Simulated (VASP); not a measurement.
# O (Fd-3m) in VASP: a series of runs

Aim: see how the results for O move with the level of theory and the settings. Levels: PBE, RPBE. Tasks: single point.

Everything below comes from runs of VASP 6.6.1. Logs are shortened: lines on timing, memory, paths and dates and some standing lists are left out, and cuts for length are marked.

### 1 The cell of the first run

Symmetry: Fd-3m, No. 227, cubic system. The conventional cell has a = 4.342 Å, b = 4.342 Å, c = 4.342 Å, α = 90.00°, β = 90.00°, γ = 90.00°. Within 2.5 Å of O (site symmetry -43m) lie 4 O at 1.88 Å.

### 2 Single point, PBE

Input file INCAR:

```
  ALGO = Normal
  EDIFF = 1E-6
  ENCUT = 600
  GGA = PE
  GGA_COMPAT = False
  ISIF = 2
  ISMEAR = 0
  LASPH = True
  LCHARG = True
  LELF = True
  LREAL = False
  LVHAR = True
  LWAVE = False
  NBANDS = 13
  NELM = 120
  PREC = Accurate
  SIGMA = 0.1
```

Input file KPOINTS:

```
k-points
0
Gamma
  7 7 7
```

Input file POSCAR:

```
O
1.0
    0.0000000000      2.1708564400      2.1708564400
    2.1708564400      0.0000000000      2.1708564400
    2.1708564400      2.1708564400      0.0000000000
O
2
Direct
    0.2500000000      0.2500000000      0.2500000000
    0.0000000000      0.0000000000      0.0000000000
```

Potentials or basis: VASP PAW PBE potentials, release 64 (O).

Started as:

```console
> cat potpaw_PBE.64/O/POTCAR > POTCAR
> mpirun -np 1 vasp_std > vasp.out
```

OUTCAR:

```text
EDIFF = 1E-6
   ENCUT = 600
   GGA = PE
   ISIF = 2
   ISMEAR = 0
   LASPH = True
   LREAL = False
   NELM = 120
   PREC = Accurate

 ion  position               nearest neighbor table
   1  0.250  0.250  0.250-   2 1.88   2 1.88   2 1.88   2 1.88
   2  0.000  0.000  0.000-   1 1.88   1 1.88   1 1.88   1 1.88

  LATTYP: Found a face centered cubic cell.
 ALAT       =     4.3417128800

  Lattice vectors:

 A1 = (   0.0000000000,   2.1708564400,   2.1708564400)
 A2 = (   2.1708564400,   0.0000000000,   2.1708564400)
 A3 = (   2.1708564400,   2.1708564400,   0.0000000000)

Analysis of symmetry for initial positions (statically):
=====================================================================
 Subroutine PRICEL returns:
 Original cell was already a primitive cell.

 Routine SETGRP: Setting up the symmetry group for a
 face centered cubic supercell.

 Subroutine GETGRP returns: Found 48 space group operations
 (whereof 24 operations were pure point group operations)
 out of a pool of 48 trial point group operations.

The static configuration has the point symmetry T_d .
 The point group associated with its full space group is O_h .

Analysis of symmetry for dynamics (positions and initial velocities):
=====================================================================
 Subroutine PRICEL returns:
 Original cell was already a primitive cell.

 Routine SETGRP: Setting up the symmetry group for a
 face centered cubic supercell.

 Subroutine GETGRP returns: Found 48 space group operations
 (whereof 24 operations were pure point group operations)
 out of a pool of 48 trial point group operations.

The dynamic configuration has the point symmetry T_d .
 The point group associated with its full space group is O_h .

 Subroutine INISYM returns: Found 48 space group operations
 (whereof 24 operations are pure point group operations),
 and found     1 'primitive' translations

----------------------------------------------------------------------------------------

                                     Primitive cell

  volume of cell :      20.4608

  direct lattice vectors                    reciprocal lattice vectors
     0.000000000  2.170856440  2.170856440    -0.230323844  0.230323844  0.230323844
     2.170856440  0.000000000  2.170856440     0.230323844 -0.230323844  0.230323844
     2.170856440  2.170856440  0.000000000     0.230323844  0.230323844 -0.230323844

  length of vectors
     3.070054619  3.070054619  3.070054619     0.398932600  0.398932600  0.398932600

  position of ions in fractional coordinates (direct lattice)
     0.250000000  0.250000000  0.250000000
     0.000000000  0.000000000  0.000000000

[... 84 lines left out ...]
   EMIN   =  10.00;   EMAX   =-10.00  energy-range for DOS
   EFERMI =   0.00;   METHOD = LEGACY
   ISMEAR =     0;   SIGMA  =   0.10  broadening in eV -4-tet -1-fermi 0-gaus
   EFERMI_NEDOS =   21; number of points for ismear=-14 and -15
   IALGO  =     38    algorithm
   IMIX   =      4    mixing-type and parameters
     AMIX     =   0.40;   BMIX     =  1.00
     AMIX_MAG =   1.60;   BMIX_MAG =  1.00
  volume/ion in A,a.u.               =      10.23        69.04
  Fermi-wavevector in a.u.,A,eV,Ry     =   1.370337  2.589562 25.549351  1.877824
  Thomas-Fermi vector in A             =   2.496132
   LORBIT       =      0    0 simple, 1 ext, 2 COOP (PROOUT), +10 PAW based schemes
   GGA     = PE    functional components
   LHFCALC =     F    Hartree Fock is set to
   AEXX    =    0.0000 exact exchange contribution
   IVDW    =     0    specifies the selected vdW correction
   LEPSILON=     F    determine dielectric tensor
   LRPA    =     F    only Hartree local field effects (RPA)
 non-spin polarized calculation
 Gauss-broadening in eV      SIGMA  =   0.10
  energy-cutoff  :      600.00
  volume of cell :       20.46
 maximum number of plane-waves:       701
 NGX is ok and might be reduce to    28

 number of electron      12.0000001 magnetization

 Free energy of the ion-electron system (eV)
  ---------------------------------------------------
  ext. energy  EPLUGINS =         0.00000000
  ---------------------------------------------------
  free energy    TOTEN  =        -6.17941685 eV

  energy without entropy =       -6.17120058  energy(sigma->0) =       -6.17530872

 E-fermi :   0.9168     XC(G=0): -10.1622

 val. band max:        0.8770065117   @ k =  -0.2857   0.1429   0.0000
 cond. band min:       0.9663767968   @ k =   0.2857   0.0000   0.0000
 fundamental gap:      0.0893702852
 Fermi energy:         0.9167593985

 k-point     1 :       0.0000    0.0000    0.0000
  band No.  band energies     occupation
      1     -20.9382      2.00000
      2     -12.5768      2.00000
      3      -3.0563      2.00000
      4      -3.0563      2.00000
      5      -3.0563      2.00000
      6       0.1998      2.00000
      7       0.1998      2.00000
      8       0.1998      2.00000
      9      10.8767      0.00000
     10      24.8402      0.00000
     11      24.8402      0.00000
     12      24.8402      0.00000
     13      25.2575      0.00000
[... 290 lines left out ...]
  band No.  band energies     occupation
      1     -17.8628      2.00000
      2     -16.8337      2.00000
      3      -5.8134      2.00000
      4      -5.1102      2.00000
      5      -1.2418      2.00000
      6      -0.0552      2.00000
      7       2.2723      0.00000
      8       2.4344      0.00000
      9      14.2142      0.00000
     10      15.0449      0.00000
     11      22.8126      0.00000
     12      23.5814      0.00000
     13      30.3387      0.00000

------------------------ aborting loop because EDIFF is reached ----------------------------------------

  FORCE on cell =-STRESS in cart. coord.  units (eV):
  Direction    XX          YY          ZZ          XY          YZ          ZX
  --------------------------------------------------------------------------------------
  -------------------------------------------------------------------------------------
  Total        0.6672195      0.6672195      0.6672195      0.0000000     -0.0000000      0.0000000
  in kB       52.2463595     52.2463595     52.2463595      0.0000000     -0.0000000      0.0000000
  external PRESSURE =      52.2463595 kB  Pullay stress =       0.0000000 kB

 VOLUME and BASIS-vectors are now :
 -----------------------------------------------------------------------------
  energy-cutoff  :      600.00
  volume of cell :       20.46
      direct lattice vectors                 reciprocal lattice vectors
     0.000000000  2.170856440  2.170856440    -0.230323844  0.230323844  0.230323844
     2.170856440  0.000000000  2.170856440     0.230323844 -0.230323844  0.230323844
     2.170856440  2.170856440  0.000000000     0.230323844  0.230323844 -0.230323844

 POSITION                                       TOTAL-FORCE (eV/Angst)
 -----------------------------------------------------------------------------------
      1.08543      1.08543      1.08543        -0.000000     -0.000000      0.000000
      0.00000      0.00000      0.00000         0.000000      0.000000     -0.000000
 -----------------------------------------------------------------------------------
    total drift:                                0.000000      0.000000      0.000000

  FREE ENERGIE OF THE ION-ELECTRON SYSTEM (eV)
  ---------------------------------------------------
  free  energy   TOTEN  =        -6.1794168523 eV

  energy  without entropy=       -6.1712005820  energy(sigma->0) =       -6.17530872
```

OSZICAR:

```text
N       E                     dE             d eps       ncg     rms          rms(c)
DAV:   1     0.403938611111E+02    0.40394E+02   -0.71628E+03   528   0.978E+02
DAV:   2    -0.499322081283E+01   -0.45387E+02   -0.42921E+02   608   0.196E+02
DAV:   3    -0.617494744851E+01   -0.11817E+01   -0.11766E+01   660   0.288E+01
DAV:   4    -0.617782406599E+01   -0.28766E-02   -0.28766E-02   645   0.174E+00
DAV:   5    -0.617783394623E+01   -0.98802E-05   -0.98800E-05   685   0.931E-02    0.640E-01
DAV:   6    -0.617848952688E+01   -0.65558E-03   -0.79903E-04   640   0.258E-01    0.388E-01
DAV:   7    -0.617934412020E+01   -0.85459E-03   -0.11744E-03   665   0.327E-01    0.443E-02
DAV:   8    -0.617940724659E+01   -0.63126E-04   -0.42788E-05   625   0.711E-02    0.116E-02
DAV:   9    -0.617941727826E+01   -0.10032E-04   -0.73586E-06   665   0.247E-02    0.302E-03
DAV:  10    -0.617941685230E+01    0.42596E-06   -0.89820E-07   495   0.793E-03
   1 F= -.61794169E+01 E0= -.61753087E+01  d E =-.821627E-02
```

Wall time 5 s (1 thread of Intel Xeon Platinum 8488C (Sapphire Rapids), shared host); peak memory 0.14 GiB.

Results:

| Item | Value |
| --- | --- |
| Free energy | -6.1794 eV |
| Pressure | 5.2 GPa |
| Band gap on the k mesh | zero (bands 6 and 7 overlap by 1.09 eV) |

Levels at points of the mesh, in eV from the Fermi level:
```tsv
k point	band 2	band 3	band 4	band 5	band 6	band 7	band 8	band 9	band 10	band 11
(0.00, 0.00, 0.00)	-13.49	-3.97	-3.97	-3.97	-0.72	-0.72	-0.72	9.96	23.92	23.92
```

Caveat: the cell stands under pressure.

### 3 Single point, PBE, collinear spin

Input file INCAR:

```
SYSTEM = O
PREC = Accurate
ENCUT = 600
EDIFF = 1E-6
ISMEAR = 0
SIGMA = 0.1
LREAL = .False.
LASPH = .True.
NELM = 200
ALGO = Normal
ISIF = 2
LWAVE = .False.
LCHARG = .True.
ISPIN = 2
MAGMOM = 0 1
LORBIT = 11
GGA = PE
LELF = .True.
LVHAR = .True.
NELECT = 11.9
NBANDS = 17
GGA_COMPAT = .False.
```

Input file KPOINTS:

```
Automatic mesh
0
Gamma
  5 5 5
  0 0 0
```

POSCAR is that of step 2.

Potentials or basis: VASP PAW PBE potentials, release 64 (O).

Started as:

```console
> cat potpaw_PBE.64/O/POTCAR > POTCAR
> mpirun -np 1 vasp_std > vasp.out
```

Wall time 9.9 s (1 thread of Intel Xeon Platinum 8488C (Sapphire Rapids), shared host); peak memory 0.15 GiB.

It converged, with:

| Quantity | Value |
| --- | --- |
| Free energy | -6.2352 eV |
| Net moment | 0.42 μB per cell |
| Site moments | O +0.18 μB |
| Valence electrons inside the program's atomic spheres | O 4.58 |

Levels at points of the mesh, in eV from the Fermi level:
Spin up:
| k point | band 3 | band 4 | band 5 | band 6 | band 7 | band 8 | band 9 | band 10 |
| --- | --- | --- | --- | --- | --- | --- | --- | --- |
| (0.00, 0.00, 0.00) | -4.11 | -4.11 | -4.11 | -0.87 | -0.87 | -0.87 | 10.18 | 24.16 |
Spin down:
| k point | band 4 | band 5 | band 6 | band 7 | band 8 | band 9 |
| --- | --- | --- | --- | --- | --- | --- |
| (0.00, 0.00, 0.00) | -3.76 | -3.76 | -0.48 | -0.48 | -0.48 | 10.30 |

Caveat: the k points lie up to 0.50 Å⁻¹ apart; the cell carries a net charge on a neutralising background, which shifts energy and pressure; the cell is charged against a uniform background, so pressure and absolute levels hang on convention; a moment this small can come from the mesh or the smearing.

### 4 Single point, PBE

This run uses another cell than the first one, of 9.86 Å³/atom.

Input file INCAR:

```
ALGO     = Normal         # electronic algorithm
EDIFF    = 1E-6           # SCF threshold, eV
ENCUT    = 600            # plane-wave cutoff, eV
GGA      = PE             # functional
GGA_COMPAT= False        
ISIF     = 2              # what is computed and relaxed
ISMEAR   = -4             # smearing method
LASPH    = True           # aspherical terms in the spheres
LCHARG   = True           # write CHGCAR
LELF     = True           # ELF
LREAL    = False          # projectors in reciprocal space
LVHAR    = True         
LWAVE    = False          # write WAVECAR
NBANDS   = 13             # bands
NELM     = 120            # most SCF steps
PREC     = Accurate       # precision mode
SIGMA    = 0.1            # smearing width, eV
```

Input file KPOINTS:

```
k-points
0
Gamma
  10 10 10
```

Input file POSCAR:

```
O
1.0
    0.0000000000      2.1444871532      2.1444871532
    2.1444871532      0.0000000000      2.1444871532
    2.1444871532      2.1444871532      0.0000000000
O
2
Direct
    0.2500000000      0.2500000000      0.2500000000
    0.0000000000      0.0000000000      0.0000000000
```

Started as:

```console
> cat potpaw_PBE.64/O/POTCAR > POTCAR
> mpirun -np 1 vasp_std > vasp.out
```

Wall time 5 s (1 thread of Intel Xeon Platinum 8488C (Sapphire Rapids), shared host); peak memory 0.13 GiB.

Results (log left out):

* Free energy: -6.1091 eV
* Pressure: 11.4 GPa
* Band gap on the k mesh: zero (bands 6 and 7 overlap by 1.19 eV)

Levels at points of the mesh, in eV from the Fermi level:
```csv
k point,band 3,band 4,band 5,band 6,band 7,band 8,band 9,band 10
"(0.00, 0.00, 0.00)",-4.11,-4.11,-4.11,-0.73,-0.73,-0.73,10.09,24.18
"(0.50, 0.00, 0.00)",-5.38,-5.13,-5.13,0.46,0.46,1.35,13.64,16.39
"(0.50, 0.50, 0.00)",-6.32,-6.32,-2.30,-2.30,1.91,1.91,13.58,13.58
```

Caveat: the cell stands under pressure; tetrahedron occupations give inexact forces and stress in metals.

### 5 Single point, PBE

Input file INCAR:

```
PREC = Accurate
ENCUT = 600
EDIFF = 1E-6
ISMEAR = 0
SIGMA = 0.1
LREAL = False
LASPH = True
NELM = 120
ALGO = Normal
ISIF = 2
LWAVE = False
LCHARG = False
GGA = PE
NBANDS = 13
GGA_COMPAT = False
```

Input file KPOINTS:

```
Automatic mesh
0
Gamma
  10 10 10
```

Input file POSCAR:

```
O
1.0
    0.0000000000      2.1708564400      2.1708564400
    2.1708564400      0.0000000000      2.1708564400
    2.1708564400      2.1708564400      0.0000000000
O
2
Direct
    0.2500000000      0.2500000000      0.2500000000
    0.0000000000      0.0000000000      0.0000000000
```

Started as:

```console
> cat potpaw_PBE.64/O/POTCAR > POTCAR
> mpirun -np 1 vasp_std > vasp.out
```

It took 8.5 s on 1 thread of Intel Xeon Platinum 8488C (Sapphire Rapids), shared host; peak memory 0.14 GiB.

The run converged. Its results:

| Quantity | Value |
| --- | --- |
| Free energy | -6.1778 eV |
| Pressure | 5.4 GPa |
| Band gap on the k mesh | zero (bands 6 and 7 overlap by 1.13 eV) |

Levels at points of the mesh, in eV from the Fermi level:
```csv
k point,band 3,band 4,band 5,band 6,band 7,band 8,band 9,band 10
"(0.00, 0.00, 0.00)",-3.94,-3.94,-3.94,-0.68,-0.68,-0.68,9.99,23.96
"(0.50, 0.00, 0.00)",-5.21,-4.91,-4.91,0.45,0.45,1.24,13.53,16.24
"(0.50, 0.50, 0.00)",-6.04,-6.04,-2.23,-2.23,1.81,1.81,13.53,13.53
```

Caveat: the cell stands under pressure.

### 6 Single point, RPBE

Input file INCAR:

```
SYSTEM = O
  ALGO = Normal
  EDIFF = 1E-6
  ENCUT = 600
  GGA = RP
  GGA_COMPAT = .False.
  ISIF = 2
  ISMEAR = -4
  LASPH = .True.
  LCHARG = .False.
  LREAL = .False.
  LWAVE = .False.
  NBANDS = 13
  NELM = 120
  PREC = Accurate
  SIGMA = 0.1
```

Input file KPOINTS:

```
k-points
0
Gamma
  10 10 10
  0 0 0
```

Input file POSCAR:

```
O
1.0
    0.0000000000      2.1708564400      2.1708564400
    2.1708564400      0.0000000000      2.1708564400
    2.1708564400      2.1708564400      0.0000000000
O
2
Direct
    0.5200000000      0.8680000000      1.2100000000
    0.2700000000      0.6180000000      0.9600000000
```

Potentials or basis: VASP PAW PBE potentials, release 64 (O).

Started as:

```console
> cat potpaw_PBE.64/O/POTCAR > POTCAR
> mpirun -np 1 vasp_std > vasp.out
```

It took 8.4 s on 1 thread of Intel Xeon Platinum 8488C (Sapphire Rapids), shared host; peak memory 0.14 GiB.

It converged, with:

```
Free energy            : -5.4827 eV
Pressure               : 10.2 GPa
Band gap on the k mesh : zero (bands 6 and 7 overlap by 1.13 eV)
```

Levels at points of the mesh, in eV from the Fermi level:
| k point | band 4 | band 5 | band 6 | band 7 | band 8 | band 9 |
| --- | --- | --- | --- | --- | --- | --- |
| (0.00, 0.00, 0.00) | -3.94 | -3.94 | -0.67 | -0.67 | -0.67 | 10.40 |
| (0.50, 0.00, 0.00) | -4.91 | -4.91 | 0.46 | 0.46 | 1.24 | 13.95 |
| (0.50, 0.50, 0.00) | -6.03 | -2.21 | -2.21 | 1.82 | 1.82 | 13.92 |

Caveat: the cell stands under pressure; the PAW data sets were made with another functional, which shifts forces and pressure a little; tetrahedron occupations give inexact forces and stress in metals.

### 7 Overview

```csv
level,cell,k mesh,smearing,gap on the mesh (eV),pressure (GPa)
PBE,"a = 3.070 Å, angles 60.0°, 2 atoms",7 × 7 × 7,gaussian 0.1 eV,none,5.2
PBE,"a = 3.033 Å, angles 60.0°, 2 atoms",10 × 10 × 10,tetrahedron,none,11.4
PBE,"a = 3.070 Å, angles 60.0°, 2 atoms",10 × 10 × 10,gaussian 0.1 eV,none,5.4
RPBE,"a = 3.070 Å, angles 60.0°, 2 atoms",10 × 10 × 10,tetrahedron,none,10.2
```

Alike in all rows: task single point; potentials or basis VASP PAW PBE potentials, release 64 (O); no spin polarisation; cutoff (eV) 600.

The pressure there spans 5.2 GPa (PBE) to 10.2 GPa (RPBE); a positive pressure means that this level wants a larger cell, a negative one a smaller.

Caveats: the cell stands under pressure; tetrahedron occupations give inexact forces and stress in metals (at least some runs); the PAW data sets were made with another functional, which shifts forces and pressure a little (at least some runs).

Absolute energies hang on the potentials; compare differences alone.

The gap in the log of VASP goes by the Fermi energy; the results here count the filled bands.